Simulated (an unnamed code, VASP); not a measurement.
**Ca4Au in VASP and in the unnamed code**

The input INCAR:

```
PREC     = Accurate       # precision mode
ENCUT    = 600            # plane-wave cutoff, eV
EDIFF    = 1E-6           # SCF threshold, eV
ISMEAR   = 0              # smearing method
SIGMA    = 0.1            # smearing width, eV
LREAL    = F              # projectors in reciprocal space
LASPH    = T              # aspherical terms in the spheres
NELM     = 60             # most SCF steps
ALGO     = Fast           # electronic algorithm
ISIF     = 3              # what is computed and relaxed
LWAVE    = F              # write WAVECAR
LCHARG   = F              # write CHGCAR
GGA      = PE             # functional
IBRION   = 2              # ionic algorithm
NSW      = 90             # ionic steps
EDIFFG   = -0.04          # ionic threshold
```

Contents of KPOINTS:

```
Automatic mesh
0
Gamma
  6 6 4
```

POSCAR

```
Ca4Au
1.0
    4.6810650200      0.0000000000      0.0000000000
   -2.3405325100      4.0539212200      0.0000000000
    0.0000000000      0.0000000000      6.2048946400
Ca Au
4 1
Direct
    0.3333333300      0.6666666700      0.7466203400
    0.3333333300      0.6666666700      0.2533796600
    0.6666666700      0.3333333300      0.2533796600
    0.6666666700      0.3333333300      0.7466203400
    0.0000000000      0.0000000000      0.0000000000
```

Input for the unnamed code:

```yaml
crystal:
  lattice:
    - [4.68106502, 0.0, 0.0]
    - [-2.34053251, 4.05392122, 0.0]
    - [0.0, 0.0, 6.20489464]
  atoms:
    - { symbol: Ca, position: [0.33333333, 0.66666667, 0.74662034] }
    - { symbol: Ca, position: [0.33333333, 0.66666667, 0.25337966] }
    - { symbol: Ca, position: [0.66666667, 0.33333333, 0.25337966] }
    - { symbol: Ca, position: [0.66666667, 0.33333333, 0.74662034] }
    - { symbol: Au, position: [0.0, 0.0, 0.0] }
basis:
  ecutwfc: 420
kpoints:
  mp_grid: { grid: [6, 6, 4] }
hamiltonian:
  xc: pbe
scf:
  occupations: { method: gaussian, width: 0.1 }
  lower_state_search: "off"
output:
  forces: true
  stress: true
  eigenvalues: true
relax:
  adjacent_minimum: "off"
  f_tol: 0.04
  max_steps: 70
  cell: { stress_tol: 0.4 }
```

Alike in both runs: task relaxation of cell and atoms; functional PBE; k mesh 6 × 6 × 4; occupations gaussian, width 0.1 eV; no spin polarisation.

|  | VASP | unnamed code |
| --- | --- | --- |
| version | VASP 6.6.1 | unnamed code |
| potentials or method | VASP PAW PBE potentials, release 64 (Ca_sv, Au), cutoff 600 eV | scalar-relativistic, plane waves, PAW |
| valence electrons in the cell | 51 | 59 |

```csv
,VASP,unnamed code,unnamed code less VASP
"gap on the k mesh at the Fermi level, each at its own relaxed structure (eV)",none,none,-
relaxed volume (Å³/atom),36.78,36.07,-0.710
relaxed length of the cell vector where the two differ most in proportion (Å),5.564,5.522,-0.0418
```

A gap of «none» marks a metal or a gap that the smearing closes. VASP's potentials hold 51 valence electrons a cell and the unnamed code's 59, so a difference there can come from the potentials and not from the codes.

Spin-orbit coupling is off throughout. Noted on VASP's run: the volume moved by over 15 %.

How long it took:

|  | VASP | unnamed code |
| --- | --- | --- |
| wall time | not given | 40 s |
| run on | 1 core | 1 thread |
| processor | Intel Xeon 8259CL | Arm Neoverse V2 |
| launch command | `mpirun -np 1 vasp_std > vasp.out` | `dft run input.yaml --threads 1 --pin off --max-ram 2560MiB --backend cpu --events-out ev --progress --plain --runs-dir out` |

Each run was timed once on a shared host, so it is rough. The unnamed code's time covers its whole relaxation, of 8 steps. The unnamed code was a development build.
